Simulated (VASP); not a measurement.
# TiCl2F: single point with PBE

Crystal: TiCl2F.

```
CELL_PARAMETERS angstrom
3.66624 0.00000 0.00000
0.00000 3.66624 0.00000
0.00000 0.00000 7.23420
ATOMIC_POSITIONS crystal
Ti 0.00000 0.00000 0.00000
Cl 0.00000 0.00000 0.63621
Cl 0.00000 0.00000 0.36379
F 0.50000 0.50000 0.50000
```

The cell was generated, and may not be a known phase.

* Program: VASP 6.6.1
* Task: single point
* Functional: PBE
* Potentials or basis: VASP PAW PBE potentials, release 64 (Ti_sv, Cl, F)
* Cutoff: 800 eV
* k mesh: 6 × 6 × 4
* Occupations: gaussian, width 0.1 eV
* Spin: collinear spin
* Starting moments: [1.0, 0.0, 0.0, 0.0] μB

```
Pressure                                              : -0.4 GPa
Largest force                                         : 5.362 eV/Å
Net moment                                            : 1.84 μB per cell
Site moments                                          : Ti +1.60; Cl -0.05; F -0.28 μB
Valence electrons inside the program's atomic spheres : Ti 9.99; Cl 4.99; F 5.98
```

Forces on the atoms (eV/Å):
```
Ti   0.000  0.000  0.000
Cl   0.000  0.000  5.362
Cl   0.000  0.000 -5.362
F    0.000  0.000  0.000
```

Stress tensor (GPa, compression positive):
```
 0.45  0.00  0.00
 0.00  0.45  0.00
 0.00  0.00 -2.02
```

Levels at points of the mesh, in eV from the Fermi level:
Spin up:
| k point | band 15 | band 16 | band 17 | band 18 | band 19 | band 20 |
| --- | --- | --- | --- | --- | --- | --- |
| (0.00, 0.00, 0.00) | -0.80 | -0.04 | -0.04 | 0.35 | 0.55 | 0.79 |
| (0.50, 0.00, 0.00) | -0.76 | -0.31 | 0.15 | 0.64 | 0.65 | 0.74 |
| (0.50, 0.50, 0.00) | 0.10 | 0.10 | 0.44 | 0.44 | 0.53 | 0.74 |
| (0.00, 0.00, 0.50) | -1.03 | -0.62 | -0.14 | -0.14 | 0.55 | 0.56 |
| (0.50, 0.00, 0.50) | -0.90 | -0.76 | -0.12 | -0.01 | 0.14 | 0.52 |
| (0.50, 0.50, 0.50) | -0.62 | -0.34 | -0.34 | 0.49 | 0.49 | 0.53 |
Spin down:
```
           k point  band 13  band 14  band 15  band 16  band 17  band 18  band 19  band 20
(0.00, 0.00, 0.00)    -1.26    -0.93    -0.52    -0.52     0.57     0.89     1.83     1.83
(0.50, 0.00, 0.00)    -1.26    -1.14    -0.46     0.55     0.94     1.40     1.58     1.87
(0.50, 0.50, 0.00)    -1.29    -0.35    -0.35     0.54     1.20     1.45     1.45     2.37
(0.00, 0.00, 0.50)    -1.13    -1.13    -0.54    -0.54     0.05     0.89     1.63     1.63
(0.50, 0.00, 0.50)    -1.26    -1.00    -0.60    -0.37     0.60     0.94     1.58     1.67
(0.50, 0.50, 0.50)    -1.31    -0.43    -0.43    -0.30     0.57     1.20     1.20     2.57
```

Wall time 3 min on 4 MPI ranks on Intel(R) Xeon(R) 6975P-C (Granite Rapids), with other jobs on the host, peak memory 0.75 GiB a rank.

Caveat: semilocal functionals often make such compounds metallic where correlation or magnetic order opens a gap, which also shifts bond lengths; forces of over 1 eV/Å act on the atoms, so gaps and moduli don't describe the material at rest.
